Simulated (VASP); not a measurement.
# MgZrH4 (P3m1) in VASP: notebook

Runs on MgZrH4. Level: PBE. Tasks: single point, relaxation of cell and atoms.

Everything below comes from runs of VASP 6.6.1. Logs are shortened: lines on timing, memory, paths and dates and some standing lists are left out, and cuts for length are marked.

### Step 1. The cell of the first run

Symmetry: P3m1, No. 156, trigonal system. Conventional cell: a = 3.353 Å, b = 3.353 Å, c = 5.965 Å, α = 90.00°, β = 90.00°, γ = 120.00°. Within 2.6 Å of Mg (site symmetry 3m) lie 5 H at 1.97 to 2.10 Å. Zr (site symmetry 3m) has 10 H at 1.94 to 2.19 Å within 2.6 Å. H (site symmetry 3m) has 7 H at 1.95 to 2.26 Å and 1 Mg at 1.97 Å and 3 Zr at 2.14 Å within 2.6 Å. H (site symmetry 3m) has 3 Zr at 1.94 Å and 6 H at 2.11 to 2.23 Å within 2.6 Å. H (site symmetry 3m) has 1 Zr at 2.08 Å and 3 Mg at 2.10 Å and 3 H at 2.26 Å within 2.8 Å. Within 2.6 Å of H (site symmetry 3m) lie 4 H at 1.95 to 2.11 Å and 1 Mg at 2.05 Å and 3 Zr at 2.19 Å.

The cell was generated, and may not be a known phase.

### Step 2. Single point, PBE

Contents of INCAR:

```
PREC     = Accurate       # precision mode
ENCUT    = 600            # plane-wave cutoff, eV
EDIFF    = 1E-6           # SCF threshold, eV
ISMEAR   = 0              # smearing method
SIGMA    = 0.15           # smearing width, eV
LREAL    = F              # projectors in reciprocal space
LASPH    = T              # aspherical terms in the spheres
NELM     = 120            # most SCF steps
ALGO     = Normal         # electronic algorithm
ISIF     = 2              # what is computed and relaxed
LWAVE    = F              # write WAVECAR
LCHARG   = F              # write CHGCAR
GGA      = PE             # functional
NBANDS   = 18             # bands
GGA_COMPAT= F
```

Contents of KPOINTS:

```
regular mesh
0
Gamma
  3 3 3
```

Contents of POSCAR:

```
MgZrH4
1.0
    3.3534264487      0.0000000023      0.0000000000
   -1.6767132263      2.9041524932      0.0000000000
    0.0000000000      0.0000000000      5.9650371004
Mg Zr H
1 1 4
Direct
    0.6666666667      0.3333333333      0.2626487346
    0.3333333333      0.6666666667      0.7467745416
    0.6666666667      0.3333333333      0.5926950102
    0.0000000000      0.0000000000      0.7775216248
    0.3333333333      0.6666666667      0.3977738697
    0.6666666667      0.3333333333     -0.0808797208
```

Potentials or basis: VASP PAW PBE potentials, release 64 (Mg, Zr_sv, H).

On the command line:

```bash
cat potpaw_PBE.64/Mg/POTCAR potpaw_PBE.64/Zr_sv/POTCAR potpaw_PBE.64/H/POTCAR > POTCAR
mpirun -np 1 vasp_std > vasp.out
```

OUTCAR:

```text
PREC = Accurate
   ENCUT = 600
   EDIFF = 1E-6
   ISMEAR = 0
   LREAL = F
   LASPH = T
   NELM = 120
   ISIF = 2
   GGA = PE

 ion  position               nearest neighbor table
   1  0.667  0.333  0.263-   3 1.97   6 2.05   5 2.10   5 2.10   5 2.10   2 3.48   2 3.48   2 3.48
                             2 3.64   2 3.64   2 3.64
   2  0.333  0.667  0.747-   4 1.94   4 1.94   4 1.94   5 2.08   3 2.14   3 2.14   3 2.14   6 2.19
                             6 2.19   6 2.19   1 3.48   1 3.48   1 3.48   1 3.64   1 3.64   1 3.64
   3  0.667  0.333  0.593-   1 1.97   2 2.14   2 2.14   2 2.14
   4  0.000  0.000  0.778-   2 1.94   2 1.94   2 1.94
   5  0.333  0.667  0.398-   2 2.08   1 2.10   1 2.10   1 2.10
   6  0.667  0.333  0.919-   1 2.05   2 2.19   2 2.19   2 2.19

  LATTYP: Found a hexagonal cell.
 ALAT       =     3.3534264487
 C/A-ratio  =     1.7787887081

  Lattice vectors:

 A1 = (   3.3534264487,   0.0000000023,   0.0000000000)
 A2 = (  -1.6767132263,   2.9041524932,   0.0000000000)
 A3 = (   0.0000000000,   0.0000000000,   5.9650371004)

Analysis of symmetry for initial positions (statically):
=====================================================================
 Subroutine PRICEL returns:
 Original cell was already a primitive cell.

 Routine SETGRP: Setting up the symmetry group for a
 hexagonal supercell.

 Subroutine GETGRP returns: Found  6 space group operations
 (whereof  6 operations were pure point group operations)
 out of a pool of 24 trial point group operations.

The static configuration has the point symmetry C_3v.

Analysis of symmetry for dynamics (positions and initial velocities):
=====================================================================
 Subroutine PRICEL returns:
 Original cell was already a primitive cell.

 Routine SETGRP: Setting up the symmetry group for a
 hexagonal supercell.

 Subroutine GETGRP returns: Found  6 space group operations
 (whereof  6 operations were pure point group operations)
 out of a pool of 24 trial point group operations.

The dynamic configuration has the point symmetry C_3v.

 Subroutine INISYM returns: Found  6 space group operations
 (whereof  6 operations are pure point group operations),
 and found     1 'primitive' translations

----------------------------------------------------------------------------------------

                                     Primitive cell

  volume of cell :      58.0927

  direct lattice vectors                    reciprocal lattice vectors
     3.353426449  0.000000002  0.000000000     0.298202455  0.172167268  0.000000000
    -1.676713226  2.904152493  0.000000000    -0.000000000  0.344334535  0.000000000
     0.000000000  0.000000000  5.965037100     0.000000000  0.000000000  0.167643551

  length of vectors
     3.353426449  3.353426449  5.965037100     0.344334535  0.344334535  0.167643551

  position of ions in fractional coordinates (direct lattice)
     0.666666667  0.333333333  0.262648735
     0.333333333  0.666666667  0.746774542
     0.666666667  0.333333333  0.592695010
     0.000000000  0.000000000  0.777521625
     0.333333333  0.666666667  0.397773870
     0.666666667  0.333333333  0.919120279

  ion indices of the primitive-cell ions
   primitive index   ion index
                 1           1
                 2           2
                 3           3
                 4           4
                 5           5
                 6           6

----------------------------------------------------------------------------------------

 KPOINTS: regular mesh

Automatic generation of k-mesh.
 Grid dimensions read from file:
 generate k-points for:    3    3    3

 Generating k-lattice:

  Cartesian coordinates                     Fractional coordinates (reciprocal lattice)
     0.099400818  0.057389089  0.000000000     0.333333333  0.000000000  0.000000000
    -0.000000000  0.114778178  0.000000000    -0.000000000  0.333333333  0.000000000
     0.000000000  0.000000000  0.055881184     0.000000000  0.000000000  0.333333333

  Length of vectors
     0.114778178  0.114778178  0.055881184

  Shift w.r.t. Gamma in fractional coordinates (k-lattice)
     0.000000000  0.000000000  0.000000000

 Subroutine IBZKPT returns following result:
 ===========================================

 Found      7 irreducible k-points:

 Following reciprocal coordinates:
            Coordinates               Weight
  0.000000  0.000000  0.000000      1.000000
  0.333333  0.000000  0.000000      6.000000
  0.333333  0.333333  0.000000      2.000000
  0.000000  0.000000  0.333333      2.000000
  0.333333  0.000000  0.333333      6.000000
  0.000000  0.333333  0.333333      6.000000
  0.333333  0.333333  0.333333      4.000000
   k-points           NKPTS =      7   k-points in BZ     NKDIM =      7   number of bands    NBANDS=     18
   number of dos      NEDOS =    301   number of ions     NIONS =      6
   total plane-waves  NPLWV =  37632
   dimension x,y,z NGX =    28 NGY =   28 NGZ =   48
   dimension x,y,z NGXF=    56 NGYF=   56 NGZF=   96
   ions per type =               1   1   4
   NGX,Y,Z   is equivalent  to a cutoff of  13.88, 13.88, 13.38 a.u.
   NGXF,Y,Z  is equivalent  to a cutoff of  27.76, 27.76, 26.76 a.u.
 SYSTEM =  unknown system
   PREC   = accura    normal or accurate (medium, high low for compatibility)
   ISTART =      0    job   : 0-new  1-cont  2-samecut
   ICHARG =      2    charge: 1-file 2-atom 10-const
   ISPIN  =      1    spin polarized calculation?
   LNONCOLLINEAR =      F non collinear calculations
   LSORBIT =      F    spin-orbit coupling
   LASPH  =      T    aspherical Exc in radial PAW
   ENCUT  =  600.0 eV  44.10 Ry    6.64 a.u.   6.70  6.70 11.91*2*pi/ulx,y,z
   NELM   =    120;   NELMIN=  2; NELMDL= -5     # of ELM steps
   EDIFF  = 0.1E-05   stopping-criterion for ELM
   LREAL  =      F    real-space projection
   EDIFFG = 0.1E-04   stopping-criterion for IOM
   NSW    =      0    number of steps for IOM
   IBRION =     -1    ionic relax: 0-MD 1-quasi-New 2-CG
   NFREE  =      0    steps in history (QN), initial steepest desc. (CG)
   ISIF   =      2    stress and relaxation
   ISYM   =      2    0-nonsym 1-usesym 2-fastsym
   POTIM  = 0.5000    time-step for ionic-motion
   TEBEG  =    0.0;   TEEND  =   0.0 temperature during run
   PSTRESS=    0.0 pullay stress
   NELECT =      18.0000    total number of electrons
   NUPDOWN=      -1.0000    fix difference up-down
   EMIN   =  10.00;   EMAX   =-10.00  energy-range for DOS
   EFERMI =   0.00;   METHOD = LEGACY
   ISMEAR =     0;   SIGMA  =   0.15  broadening in eV -4-tet -1-fermi 0-gaus
   EFERMI_NEDOS =   21; number of points for ismear=-14 and -15
   IALGO  =     38    algorithm
   IMIX   =      4    mixing-type and parameters
     AMIX     =   0.40;   BMIX     =  1.00
     AMIX_MAG =   1.60;   BMIX_MAG =  1.00
  volume/ion in A,a.u.               =       9.68        65.34
  Fermi-wavevector in a.u.,A,eV,Ry     =   1.107793  2.093425 16.697137  1.227205
  Thomas-Fermi vector in A             =   2.244312
   LORBIT       =      0    0 simple, 1 ext, 2 COOP (PROOUT), +10 PAW based schemes
   GGA     = PE    functional components
   LHFCALC =     F    Hartree Fock is set to
   AEXX    =    0.0000 exact exchange contribution
   IVDW    =     0    specifies the selected vdW correction
   LEPSILON=     F    determine dielectric tensor
   LRPA    =     F    only Hartree local field effects (RPA)
 non-spin polarized calculation
 Gauss-broadening in eV      SIGMA  =   0.15
  energy-cutoff  :      600.00
  volume of cell :       58.09
 maximum number of plane-waves:      1955
 NGX is ok and might be reduce to    28

 number of electron      18.0000000 magnetization

 Free energy of the ion-electron system (eV)
  ---------------------------------------------------
  ext. energy  EPLUGINS =         0.00000000
  ---------------------------------------------------
  free energy    TOTEN  =       -24.65537072 eV

  energy without entropy =      -24.63129083  energy(sigma->0) =      -24.64333077

 E-fermi :   5.5486     XC(G=0):  -9.8356

 val. band max:        5.5331278086   @ k =   0.3333   0.0000   0.0000
 cond. band min:       5.9524595598   @ k =   0.3333   0.3333   0.0000
 fundamental gap:      0.4193317512
 Fermi energy:         5.5485981554

 k-point     1 :       0.0000    0.0000    0.0000
  band No.  band energies     occupation
      1     -43.8130      2.00000
      2     -21.9852      2.00000
      3     -21.5888      2.00000
      4     -21.5888      2.00000
      5      -4.5161      2.00000
      6      -1.6812      2.00000
      7       0.5752      2.00000
      8       4.4382      2.00000
      9       5.3799      1.88824
     10       5.3799      1.88824
     11       7.3412      0.00000
     12       7.8111      0.00000
     13       7.8111      0.00000
     14       8.6415      0.00000
     15      13.9265      0.00000
     16      14.8871      0.00000
     17      14.8871      0.00000
     18      16.5136      0.00000

 k-point     2 :       0.3333    0.0000    0.0000
  band No.  band energies     occupation
      1     -43.7649      2.00000
      2     -22.0668      2.00000
      3     -21.9139      2.00000
      4     -21.6846      2.00000
      5      -2.5250      2.00000
      6      -0.4926      2.00000
      7       0.4246      2.00000
      8       0.9422      2.00000
      9       5.5331      1.11596
     10       7.0684      0.00000
     11       7.1475      0.00000
     12       7.7390      0.00000
     13       8.2143      0.00000
     14       9.8272      0.00000
     15      11.3912      0.00000
     16      11.9769      0.00000
     17      13.4380      0.00000
     18      14.1688      0.00000

 k-point     3 :       0.3333    0.3333    0.0000
  band No.  band energies     occupation
      1     -43.7406      2.00000
      2     -22.0349      2.00000
      3     -22.0028      2.00000
      4     -21.8782      2.00000
      5      -0.8054      2.00000
      6       0.1356      2.00000
      7       0.1363      2.00000
      8       0.6001      2.00000
      9       4.4190      2.00000
     10       5.9525      0.00014
     11       6.8909      0.00000
     12       7.8183      0.00000
     13       8.5570      0.00000
     14      10.6608      0.00000
     15      10.6898      0.00000
     16      11.5114      0.00000
     17      11.9104      0.00000
     18      13.1386      0.00000

 k-point     4 :       0.0000    0.0000    0.3333
  band No.  band energies     occupation
      1     -43.8130      2.00000
      2     -21.9860      2.00000
      3     -21.5888      2.00000
      4     -21.5888      2.00000
      5      -4.2499      2.00000
      6      -2.3575      2.00000
      7       1.3574      2.00000
      8       3.9366      2.00000
      9       5.3829      1.88186
     10       5.3829      1.88186
     11       6.3650      0.00000
     12       7.7753      0.00000
     13       7.7753      0.00000
     14      10.5918      0.00000
     15      13.6485      0.00000
     16      15.4471      0.00000
     17      15.4858      0.00000
     18      15.4870      0.00000

 k-point     5 :       0.3333    0.0000    0.3333
  band No.  band energies     occupation
      1     -43.7649      2.00000
      2     -22.0668      2.00000
      3     -21.9144      2.00000
      4     -21.6846      2.00000
      5      -2.2690      2.00000
      6      -0.9988      2.00000
      7       0.4038      2.00000
      8       1.3496      2.00000
      9       4.7757      2.00000
     10       6.9899      0.00000
     11       7.4609      0.00000
     12       7.7555      0.00000
     13       8.4718      0.00000
     14      10.4671      0.00000
     15      11.1503      0.00000
     16      12.6819      0.00000
     17      13.2084      0.00000
     18      14.1358      0.00000

 k-point     6 :       0.0000    0.3333    0.3333
  band No.  band energies     occupation
      1     -43.7649      2.00000
      2     -22.0668      2.00000
      3     -21.9144      2.00000
      4     -21.6846      2.00000
      5      -2.2424      2.00000
      6      -1.0906      2.00000
      7       0.5409      2.00000
      8       1.2799      2.00000
      9       4.9038      2.00000
     10       6.9358      0.00000
     11       6.9935      0.00000
     12       7.7491      0.00000
     13       8.7559      0.00000
     14      10.8286      0.00000
     15      11.1979      0.00000
     16      12.6913      0.00000
     17      13.0344      0.00000
     18      14.1015      0.00000

 k-point     7 :       0.3333    0.3333    0.3333
  band No.  band energies     occupation
      1     -43.7406      2.00000
      2     -22.0349      2.00000
      3     -22.0027      2.00000
      4     -21.8786      2.00000
      5      -0.6905      2.00000
      6       0.1618      2.00000
      7       0.3036      2.00000
      8       0.3644      2.00000
      9       3.8524      2.00000
     10       6.1460      0.00000
     11       7.2361      0.00000
     12       7.8095      0.00000
     13       9.1269      0.00000
     14       9.6971      0.00000
     15      10.6213      0.00000
     16      11.7213      0.00000
     17      13.0079      0.00000
     18      13.1509      0.00000

------------------------ aborting loop because EDIFF is reached ----------------------------------------

  FORCE on cell =-STRESS in cart. coord.  units (eV):
  Direction    XX          YY          ZZ          XY          YZ          ZX
  --------------------------------------------------------------------------------------
  -------------------------------------------------------------------------------------
  Total       -0.1525951     -0.1525951      0.2541046     -0.0000000      0.0000000     -0.0000000
  in kB       -4.2085249     -4.2085249      7.0081244     -0.0000000      0.0000000     -0.0000000
  external PRESSURE =      -0.4696418 kB  Pullay stress =       0.0000000 kB

 VOLUME and BASIS-vectors are now :
 -----------------------------------------------------------------------------
  energy-cutoff  :      600.00
  volume of cell :       58.09
      direct lattice vectors                 reciprocal lattice vectors
     3.353426449  0.000000002  0.000000000     0.298202455  0.172167268  0.000000000
    -1.676713226  2.904152493  0.000000000    -0.000000000  0.344334535  0.000000000
     0.000000000  0.000000000  5.965037100     0.000000000  0.000000000  0.167643551

 POSITION                                       TOTAL-FORCE (eV/Angst)
 -----------------------------------------------------------------------------------
      1.67671      0.96805      1.56671        -0.000000      0.000000      0.039797
     -0.00000      1.93610      4.45454         0.000000     -0.000000     -0.009035
      1.67671      0.96805      3.53545        -0.000000      0.000000     -0.050049
      0.00000      0.00000      4.63795        -0.000000      0.000000      0.026858
     -0.00000      1.93610      2.37274        -0.000000      0.000000      0.010735
      1.67671      0.96805      5.48259        -0.000000      0.000000     -0.018306
 -----------------------------------------------------------------------------------
    total drift:                                0.000000     -0.000000     -0.000017

  FREE ENERGIE OF THE ION-ELECTRON SYSTEM (eV)
  ---------------------------------------------------
  free  energy   TOTEN  =       -24.6553707184 eV

  energy  without entropy=      -24.6312908292  energy(sigma->0) =      -24.64333077
```

It took 10 s on 1 thread of AMD EPYC 7R13 (Zen 3), shared host; peak memory 0.15 GiB.

What came out:

```yaml
Free_energy: -24.6554 eV
Pressure: 0.0 GPa
Largest_force: 0.050 eV/Å
Band_gap_on_the_k_mesh: zero (bands 9 and 10 overlap by 0.15 eV)
```

Forces on the atoms (eV/Å):
```
Mg   0.000  0.000  0.040
Zr   0.000  0.000 -0.009
H    0.000  0.000 -0.050
H    0.000  0.000  0.027
H    0.000  0.000  0.011
H    0.000  0.000 -0.018
```

Stress tensor (GPa, compression positive):
```
-0.42  0.00  0.00
 0.00 -0.42  0.00
 0.00  0.00  0.70
```

Levels at points of the mesh, in eV from the Fermi level:
```
           k point  band 5  band 6  band 7  band 8  band 9  band 10  band 11  band 12  band 13  band 14
(0.00, 0.00, 0.00)  -10.06   -7.23   -4.97   -1.11   -0.17    -0.17     1.79     2.26     2.26     3.09
```

Caveat: the k points lie up to 0.72 Å⁻¹ apart.

### Step 3. Relaxation of cell and atoms, PBE

This run uses another cell than the first one.

Contents of INCAR:

```
SYSTEM = MgZrH4
  PREC = Accurate
  ENCUT = 600
  EDIFF = 1E-7
  ISMEAR = 0
  SIGMA = 0.15
  LREAL = .False.
  LASPH = .True.
  NELM = 120
  ALGO = Normal
  ISIF = 3
  LWAVE = .False.
  LCHARG = .False.
  GGA = PE
  IBRION = 2
  NSW = 36
  EDIFFG = -0.08
  GGA_COMPAT = .False.
  NELMIN = 4
```

Contents of KPOINTS:

```
regular mesh
0
Gamma
  5 5 1
  0 0 0
```

Contents of POSCAR:

```
MgZrH4
1.0
    2.4426305400      0.0000000000      0.0000000000
   -1.2213152700      2.1153801000      0.0000000000
    0.0000000000      0.0000000000     16.7529585100
Mg Zr H
1 1 4
Direct
    0.0000000000      0.0000000000      0.4512646800
    0.6666666700      0.3333333300      0.1506222900
    0.6666666700      0.3333333300      0.5238521700
    0.0000000000      0.0000000000      0.0776229500
    0.0000000000      0.0000000000      0.2236593100
    0.6666666700      0.3333333300      0.3785826000
```

Potentials or basis: VASP PAW PBE potentials, release 64 (Mg, Zr_sv, H).

On the command line:

```bash
cat potpaw_PBE.64/Mg/POTCAR potpaw_PBE.64/Zr_sv/POTCAR potpaw_PBE.64/H/POTCAR > POTCAR
mpirun -np 1 vasp_std > vasp.out
```

Wall time 3.6 min (1 thread of Intel Xeon 8481C, shared host); peak memory 0.23 GiB.

Results (log left out):

```yaml
Free_energy: -22.9456 eV
Relaxed_cell: a = 3.023 Å, b = 3.023 Å, c = 16.283 Å, α = 90.00°, β = 90.00°, γ = 120.00°
Space_group_after_relaxing_to_0.1_Å: P3m1 (No. 156)
Energy_gained_by_relaxing: 829.6 meV/atom
Ionic_steps: 10
Largest_force_after_relaxing: 0.071 eV/Å
Band_gap_on_the_k_mesh: 0.28 eV (least direct gap 0.41 eV)
```

Forces on the atoms (eV/Å):
```
Mg   0.000  0.000 -0.018
Zr   0.000  0.000  0.006
H    0.000  0.000  0.025
H    0.000  0.000 -0.004
H    0.000  0.000  0.061
H    0.000  0.000 -0.071
```

The path:
```csv
step,energy change (eV),largest force (eV/Å),pressure (GPa),volume (Å³)
1,0.0000,2.4396,34.29,86.56
2,-4.7652,0.5627,0.34,130.46
3,-4.7649,0.6664,-1.58,136.66
4,-4.7769,0.5794,-0.77,133.89
5,-4.8994,0.3945,-0.58,132.64
6,-4.9600,0.1941,-0.31,130.89
7,-4.9602,0.2209,-0.30,130.78
8,-4.9681,0.1822,0.01,129.74
9,-4.9721,0.1307,0.44,128.33
10,-4.9775,0.0710,0.15,128.85
```

Final structure:
```
Mg Zr H
1.0
     3.02280    0.00000    0.00000
    -1.51140    2.61782    0.00000
     0.00000    0.00000   16.28313
Mg Zr H
1 1 4
Direct
  0.00000 0.00000 0.45113
  0.66667 0.33333 0.15145
  0.66667 0.33333 0.52171
  0.00000 0.00000 0.07582
  0.00000 0.00000 0.22558
  0.66667 0.33333 0.37991
```

Levels at points of the mesh, in eV from the valence-band top:
```csv
k point,band 5,band 6,band 7,band 8,band 9,band 10,band 11,band 12,band 13
"(0.00, 0.00, 0.00)",-7.89,-6.92,-4.38,-3.51,-1.06,1.16,1.16,3.25,3.87
```

Caveat: the k points lie up to 0.48 Å⁻¹ apart in the final cell; the volume moved by over 15 % at a fixed basis, so the end points are rough; there is no dipole correction, which matters where the two faces differ; the relaxation moved the vacuum too, so the length across it says nothing of the material; the relaxation stopped at a loose force limit of 0.08 eV/Å, so its end isn't a converged minimum.

(Part 1 of 2 ends here.)

The gap in the log of VASP goes by the Fermi energy; the results here count the filled bands.